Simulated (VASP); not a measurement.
# Ta3BiO3 (P6/mmm) in VASP: single point with PBE

Aim: the single point of Ta3BiO3 with PBE.

Program: VASP 6.6.1. These are calculated values, not measurements. Logs are shortened: lines on timing, memory, paths and dates and some standing lists are left out, and cuts for length are marked.

## 1. The cell of the first run

The structure is hexagonal, space group P6/mmm (No. 191). The conventional cell has a = 5.668 Å, b = 5.668 Å, c = 3.961 Å, α = 90.00°, β = 90.00°, γ = 120.00°. Within 3.5 Å of Ta (site symmetry mmm) lie 8 O at 2.57 to 3.46 Å and 2 Bi at 2.83 Å and 4 Ta at 2.83 Å. Within 2.6 Å of Bi (site symmetry 6/mmm) lie 2 O at 1.98 Å. Within 3.4 Å of O (site symmetry -6m2) lie 6 Ta at 2.57 Å and 6 O at 3.27 Å. Within 2.6 Å of O (site symmetry 6/mmm) lie 2 Bi at 1.98 Å.

The cell was generated, and may not be a known phase.

## 2. Single point, PBE

The input, INCAR:

```
SYSTEM = Ta3BiO3
PREC     = Accurate       ! precision mode
ENCUT    = 600            ! plane-wave cutoff, eV
EDIFF    = 1E-6           ! SCF threshold, eV
ISMEAR   = 0              ! smearing method
SIGMA    = 0.15           ! smearing width, eV
LREAL    = .False.        ! projectors in reciprocal space
LASPH    = .True.         ! aspherical terms in the spheres
NELM     = 120            ! most SCF steps
ALGO     = Normal         ! electronic algorithm
ISIF     = 2              ! what is computed and relaxed
LWAVE    = .False.        ! write WAVECAR
LCHARG   = .False.        ! write CHGCAR
GGA      = PE             ! functional
NBANDS   = 42             ! bands
GGA_COMPAT= .False.
```

The input, KPOINTS:

```
Automatic mesh
0
Gamma
  3 3 2
  0 0 0
```

The input, POSCAR:

```
Ta3BiO3
1.0
    5.6676895967      0.0000000032      0.0000000000
   -2.8338448011      4.9083631699      0.0000000000
    0.0000000000      0.0000000000      3.9610906952
Ta Bi O
3 1 3
Direct
    0.4999942966      0.0000000000      0.5000000000
    0.0000000000      0.4999942966      0.5000000000
    0.5000057034      0.5000057034      0.5000000000
    0.0000000000      0.0000000000      0.5000000000
    0.3333333333      0.6666666667      0.0000000000
    0.6666666667      0.3333333333      0.0000000000
    0.0000000000      0.0000000000      0.0000000000
```

Potentials or basis: VASP PAW PBE potentials, release 64 (Ta_pv, Bi_d, O).

Command:

```console
> cat potpaw_PBE.64/Ta_pv/POTCAR potpaw_PBE.64/Bi_d/POTCAR potpaw_PBE.64/O/POTCAR > POTCAR
> mpirun -np 1 vasp_std > vasp.out
```

OUTCAR:

```text
SYSTEM = Ta3BiO3
   PREC = Accurate
   ENCUT = 600
   EDIFF = 1E-6
   ISMEAR = 0
   LREAL = .False.
   LASPH = .True.
   NELM = 120
   ISIF = 2
   GGA = PE

 ion  position               nearest neighbor table
   1  0.500  0.000  0.500-   5 2.57   5 2.57   6 2.57   6 2.57   4 2.83   3 2.83   3 2.83   2 2.83
                             2 2.83   4 2.83
   2  0.000  0.500  0.500-   6 2.57   6 2.57   5 2.57   5 2.57   4 2.83   3 2.83   3 2.83   1 2.83
                             1 2.83   4 2.83
   3  0.500  0.500  0.500-   5 2.57   6 2.57   5 2.57   6 2.57   4 2.83   1 2.83   1 2.83   2 2.83
                             2 2.83   4 2.83
   4  0.000  0.000  0.500-   7 1.98   7 1.98   2 2.83   1 2.83   3 2.83   2 2.83   1 2.83   3 2.83

   5  0.333  0.667  0.000-   1 2.57   1 2.57   2 2.57   2 2.57   3 2.57   3 2.57
   6  0.667  0.333  0.000-   1 2.57   1 2.57   2 2.57   2 2.57   3 2.57   3 2.57
   7  0.000  0.000  0.000-   4 1.98   4 1.98

  LATTYP: Found a hexagonal cell.
 ALAT       =     5.6676895967
 C/A-ratio  =     0.6988898435

  Lattice vectors:

 A1 = (   5.6676895967,   0.0000000032,   0.0000000000)
 A2 = (  -2.8338448011,   4.9083631699,   0.0000000000)
 A3 = (   0.0000000000,   0.0000000000,   3.9610906952)

Analysis of symmetry for initial positions (statically):
=====================================================================
 Subroutine PRICEL returns:
 Original cell was already a primitive cell.

 Routine SETGRP: Setting up the symmetry group for a
 hexagonal supercell.

 Subroutine GETGRP returns: Found 12 space group operations
 (whereof 12 operations were pure point group operations)
 out of a pool of 24 trial point group operations.

The static configuration has the point symmetry D_3h.

Analysis of symmetry for dynamics (positions and initial velocities):
=====================================================================
 Subroutine PRICEL returns:
 Original cell was already a primitive cell.

 Routine SETGRP: Setting up the symmetry group for a
 hexagonal supercell.

 Subroutine GETGRP returns: Found 12 space group operations
 (whereof 12 operations were pure point group operations)
 out of a pool of 24 trial point group operations.

The dynamic configuration has the point symmetry D_3h.

 Subroutine INISYM returns: Found 12 space group operations
 (whereof 12 operations are pure point group operations),
 and found     1 'primitive' translations

----------------------------------------------------------------------------------------

                                     Primitive cell

  volume of cell :     110.1939

  direct lattice vectors                    reciprocal lattice vectors
     5.667689597  0.000000003  0.000000000     0.176438738  0.101866953  0.000000000
    -2.833844801  4.908363170  0.000000000    -0.000000000  0.203733906  0.000000000
     0.000000000  0.000000000  3.961090695     0.000000000  0.000000000  0.252455719

  length of vectors
     5.667689597  5.667689597  3.961090695     0.203733906  0.203733906  0.252455719

  position of ions in fractional coordinates (direct lattice)
     0.499994297  1.000000000  0.500000000
     1.000000000  0.499994297  0.500000000
     0.500005703  0.500005703  0.500000000
     0.000000000  0.000000000  0.500000000
     0.333333333  0.666666667  0.000000000
     0.666666667  0.333333333  0.000000000
     0.000000000  0.000000000  0.000000000

  ion indices of the primitive-cell ions
   primitive index   ion index
                 1           1
                 2           2
                 3           3
                 4           4
                 5           5
                 6           6
                 7           7

----------------------------------------------------------------------------------------

 KPOINTS: Automatic mesh

Automatic generation of k-mesh.
 Grid dimensions read from file:
 generate k-points for:    3    3    2

 Generating k-lattice:

  Cartesian coordinates                     Fractional coordinates (reciprocal lattice)
     0.058812913  0.033955651  0.000000000     0.333333333  0.000000000  0.000000000
    -0.000000000  0.067911302  0.000000000    -0.000000000  0.333333333  0.000000000
     0.000000000  0.000000000  0.126227860     0.000000000  0.000000000  0.500000000

  Length of vectors
     0.067911302  0.067911302  0.126227860

  Shift w.r.t. Gamma in fractional coordinates (k-lattice)
     0.000000000  0.000000000  0.000000000

 Subroutine IBZKPT returns following result:
 ===========================================

 Found      6 irreducible k-points:

 Following reciprocal coordinates:
            Coordinates               Weight
  0.000000  0.000000  0.000000      1.000000
  0.333333  0.000000  0.000000      6.000000
  0.333333  0.333333  0.000000      2.000000
  0.000000  0.000000  0.500000      1.000000
  0.333333  0.000000  0.500000      6.000000
  0.333333  0.333333  0.500000      2.000000
   k-points           NKPTS =      6   k-points in BZ     NKDIM =      6   number of bands    NBANDS=     42
   number of dos      NEDOS =    301   number of ions     NIONS =      7
   total plane-waves  NPLWV =  73728
   dimension x,y,z NGX =    48 NGY =   48 NGZ =   32
   dimension x,y,z NGXF=    96 NGYF=   96 NGZF=   64
   ions per type =               3   1   3
   NGX,Y,Z   is equivalent  to a cutoff of  14.08, 14.08, 13.43 a.u.
   NGXF,Y,Z  is equivalent  to a cutoff of  28.16, 28.16, 26.86 a.u.
 SYSTEM =  Ta3BiO3
   PREC   = accura    normal or accurate (medium, high low for compatibility)
   ISTART =      0    job   : 0-new  1-cont  2-samecut
   ICHARG =      2    charge: 1-file 2-atom 10-const
   ISPIN  =      1    spin polarized calculation?
   LNONCOLLINEAR =      F non collinear calculations
   LSORBIT =      F    spin-orbit coupling
   LASPH  =      T    aspherical Exc in radial PAW
   ENCUT  =  600.0 eV  44.10 Ry    6.64 a.u.  11.32 11.32  7.91*2*pi/ulx,y,z
   NELM   =    120;   NELMIN=  2; NELMDL= -5     # of ELM steps
   EDIFF  = 0.1E-05   stopping-criterion for ELM
   LREAL  =      F    real-space projection
   EDIFFG = 0.1E-04   stopping-criterion for IOM
   NSW    =      0    number of steps for IOM
   IBRION =     -1    ionic relax: 0-MD 1-quasi-New 2-CG
   NFREE  =      0    steps in history (QN), initial steepest desc. (CG)
   ISIF   =      2    stress and relaxation
   ISYM   =      2    0-nonsym 1-usesym 2-fastsym
   POTIM  = 0.5000    time-step for ionic-motion
   TEBEG  =    0.0;   TEEND  =   0.0 temperature during run
   PSTRESS=    0.0 pullay stress
   NELECT =      66.0000    total number of electrons
   NUPDOWN=      -1.0000    fix difference up-down
   EMIN   =  10.00;   EMAX   =-10.00  energy-range for DOS
   EFERMI =   0.00;   METHOD = LEGACY
   ISMEAR =     0;   SIGMA  =   0.15  broadening in eV -4-tet -1-fermi 0-gaus
   EFERMI_NEDOS =   21; number of points for ismear=-14 and -15
   IALGO  =     38    algorithm
   IMIX   =      4    mixing-type and parameters
     AMIX     =   0.40;   BMIX     =  1.00
     AMIX_MAG =   1.60;   BMIX_MAG =  1.00
  volume/ion in A,a.u.               =      15.74       106.23
  Fermi-wavevector in a.u.,A,eV,Ry     =   1.379972  2.607769 25.909886  1.904323
  Thomas-Fermi vector in A             =   2.504892
   LORBIT       =      0    0 simple, 1 ext, 2 COOP (PROOUT), +10 PAW based schemes
   GGA     = PE    functional components
   LHFCALC =     F    Hartree Fock is set to
   AEXX    =    0.0000 exact exchange contribution
   IVDW    =     0    specifies the selected vdW correction
   LEPSILON=     F    determine dielectric tensor
   LRPA    =     F    only Hartree local field effects (RPA)
 non-spin polarized calculation
 Gauss-broadening in eV      SIGMA  =   0.15
  energy-cutoff  :      600.00
  volume of cell :      110.19
 maximum number of plane-waves:      3736
 NGX is ok and might be reduce to    48

 number of electron      66.0000006 magnetization

 Free energy of the ion-electron system (eV)
  ---------------------------------------------------
  ext. energy  EPLUGINS =         0.00000000
  ---------------------------------------------------
  free energy    TOTEN  =       -53.46609904 eV

  energy without entropy =      -53.40652638  energy(sigma->0) =      -53.43631271

 E-fermi :   6.1626     XC(G=0): -11.4884

 val. band max:        6.0943574737   @ k =   0.3333   0.0000   0.0000
 cond. band min:       6.2006257060   @ k =   0.3333   0.0000   0.0000
 fundamental gap:      0.1062682323
 Fermi energy:         6.1626141916

 k-point     1 :       0.0000    0.0000    0.0000
  band No.  band energies     occupation
      1     -29.4359      2.00000
      2     -29.2024      2.00000
      3     -29.0611      2.00000
      4     -29.0611      2.00000
      5     -29.0461      2.00000
      6     -29.0461      2.00000
[... 34 lines left out ...]
     41       9.2672      0.00000
     42       9.2734      0.00000

 k-point     2 :       0.3333    0.0000    0.0000
  band No.  band energies     occupation
      1     -29.2644      2.00000
      2     -29.1731      2.00000
      3     -29.0914      2.00000
      4     -29.0613      2.00000
      5     -28.9894      2.00000
      6     -28.9013      2.00000
[... 34 lines left out ...]
     41       8.8623      0.00000
     42       9.1878      0.00000

 k-point     3 :       0.3333    0.3333    0.0000
  band No.  band energies     occupation
      1     -29.1325      2.00000
      2     -29.1325      2.00000
      3     -29.0613      2.00000
      4     -29.0201      2.00000
      5     -29.0201      2.00000
      6     -28.9293      2.00000
[... 34 lines left out ...]
     41       8.5096      0.00000
     42       8.9283      0.00000

 k-point     4 :       0.0000    0.0000    0.5000
  band No.  band energies     occupation
      1     -29.4259      2.00000
      2     -29.2402      2.00000
      3     -29.0840      2.00000
      4     -29.0840      2.00000
      5     -29.0432      2.00000
      6     -29.0432      2.00000
[... 34 lines left out ...]
     41       8.4820      0.00000
     42      10.0423      0.00000

 k-point     5 :       0.3333    0.0000    0.5000
  band No.  band energies     occupation
      1     -29.2561      2.00000
      2     -29.2078      2.00000
      3     -29.1175      2.00000
      4     -29.0842      2.00000
      5     -28.9858      2.00000
      6     -28.8988      2.00000
[... 34 lines left out ...]
     41       8.8893      0.00000
     42       9.9800      0.00000

 k-point     6 :       0.3333    0.3333    0.5000
  band No.  band energies     occupation
      1     -29.1629      2.00000
      2     -29.1629      2.00000
      3     -29.0843      2.00000
      4     -29.0141      2.00000
      5     -29.0141      2.00000
      6     -28.9269      2.00000
[... 34 lines left out ...]
     41       9.4956      0.00000
     42       9.8299      0.00000

------------------------ aborting loop because EDIFF is reached ----------------------------------------

  FORCE on cell =-STRESS in cart. coord.  units (eV):
  Direction    XX          YY          ZZ          XY          YZ          ZX
  --------------------------------------------------------------------------------------
  -------------------------------------------------------------------------------------
  Total        0.1831969      0.1831969      0.2478949      0.0000000      0.0000000     -0.0000000
  in kB        2.6636131      2.6636131      3.6042969      0.0000000      0.0000000     -0.0000000
  external PRESSURE =       2.9771744 kB  Pullay stress =       0.0000000 kB

 VOLUME and BASIS-vectors are now :
 -----------------------------------------------------------------------------
  energy-cutoff  :      600.00
  volume of cell :      110.19
      direct lattice vectors                 reciprocal lattice vectors
     5.667689597  0.000000003  0.000000000     0.176438738  0.101866953  0.000000000
    -2.833844801  4.908363170  0.000000000    -0.000000000  0.203733906  0.000000000
     0.000000000  0.000000000  3.961090695     0.000000000  0.000000000  0.252455719

 POSITION                                       TOTAL-FORCE (eV/Angst)
 -----------------------------------------------------------------------------------
      2.83381      0.00000      1.98055         0.000647      0.000000     -0.000000
     -1.41691      2.45415      1.98055        -0.000324      0.000560     -0.000000
      1.41694      2.45421      1.98055        -0.000324     -0.000560      0.000000
      0.00000      0.00000      1.98055        -0.000000     -0.000000      0.000000
     -0.00000      3.27224      0.00000        -0.000000     -0.000000      0.000000
      2.83384      1.63612      0.00000         0.000000     -0.000000      0.000000
      0.00000      0.00000      0.00000        -0.000000     -0.000000      0.000000
 -----------------------------------------------------------------------------------
    total drift:                               -0.000000     -0.000000      0.000000

  FREE ENERGIE OF THE ION-ELECTRON SYSTEM (eV)
  ---------------------------------------------------
  free  energy   TOTEN  =       -53.4660990435 eV

  energy  without entropy=      -53.4065263818  energy(sigma->0) =      -53.43631271
```

Wall time 57 s (1 thread of Intel Xeon 8481C, shared host); peak memory 0.26 GiB.

What came out:

```
Free energy            : -53.4661 eV
Pressure               : 0.3 GPa
Band gap on the k mesh : zero (bands 33 and 34 overlap by 0.04 eV)
```

Levels at points of the mesh, in eV from the Fermi level:
| k point | band 29 | band 30 | band 31 | band 32 | band 33 | band 34 | band 35 | band 36 | band 37 | band 38 |
| --- | --- | --- | --- | --- | --- | --- | --- | --- | --- | --- |
| (0.00, 0.00, 0.00) | -2.40 | -2.40 | -0.65 | -0.65 | 0.07 | 0.47 | 0.47 | 1.99 | 1.99 | 2.54 |
| (0.00, 0.00, 0.50) | -1.97 | -1.74 | -1.74 | -1.25 | -0.35 | 0.60 | 0.60 | 1.82 | 2.08 | 2.08 |

Caveat: the k points lie up to 0.79 Å⁻¹ apart; spin-orbit coupling is left out, which moves the levels of the heavy elements.

The gap in the log of VASP goes by the Fermi energy; the results here count the filled bands.